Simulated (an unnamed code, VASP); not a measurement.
**One calculation of Si16C, two programs**

```
Si C
1.0
     0.00000    5.43000    5.43000
     5.43000    0.00000    5.43000
     5.43000    5.43000    0.00000
Si C
16 1
Direct
  0.01925 0.98993 0.00084
  0.12494 0.11945 0.13843
  0.01449 0.98119 0.51169
  0.12499 0.12448 0.62585
  0.00787 0.49296 0.00639
  0.12481 0.61716 0.13874
  0.01430 0.49242 0.51200
  0.15194 0.60782 0.63238
  0.49809 0.98337 0.01169
  0.65234 0.14831 0.05111
  0.47261 0.05986 0.40825
  0.64599 0.08053 0.64435
  0.49801 0.50687 0.01191
  0.63339 0.60950 0.14781
  0.52637 0.47569 0.52247
  0.64575 0.62952 0.64440
  0.65489 0.89742 0.55060
```

Alike in both runs: functional PBE; k mesh 2 × 2 × 2; occupations gaussian, width 0.05 eV; collinear spin.

The unnamed code relaxed the structure, and its values are those at the end. VASP's run is a single point on that final structure, the one shown.

```csv
,VASP,unnamed code
version,VASP 6.6.1,unnamed code
potentials or method,"VASP PAW PBE potentials, release 64 (Si, C)","scalar-relativistic, plane waves, PAW"
plane-wave cutoff (eV),520,420
valence electrons in the cell,68,68
```

|  | VASP | unnamed code | unnamed code less VASP |
| --- | --- | --- | --- |
| rms of the force components (eV/Å) | 0.010 | 0.009 | -0.0005 |
| net moment per atom (μB) | 0.00 | 0.00 | 0.000 |

The unnamed code's warnings: filled band counts differ across k points, seeded moment not kept.

The k mesh is coarse, so the values compare programs but aren't converged.

Time and hardware:

- unnamed code: 231 s of wall time on 2 threads of an AMD EPYC 7R43 (Zen 3), started by `dft run input.yaml --threads 2 --pin off --max-ram 5120MiB --backend cpu --events-out ev --progress --plain --runs-dir out`.

Each run was timed once on a shared host, so it is rough. The unnamed code's time covers its whole relaxation, of 14 steps. The unnamed code was a development build.
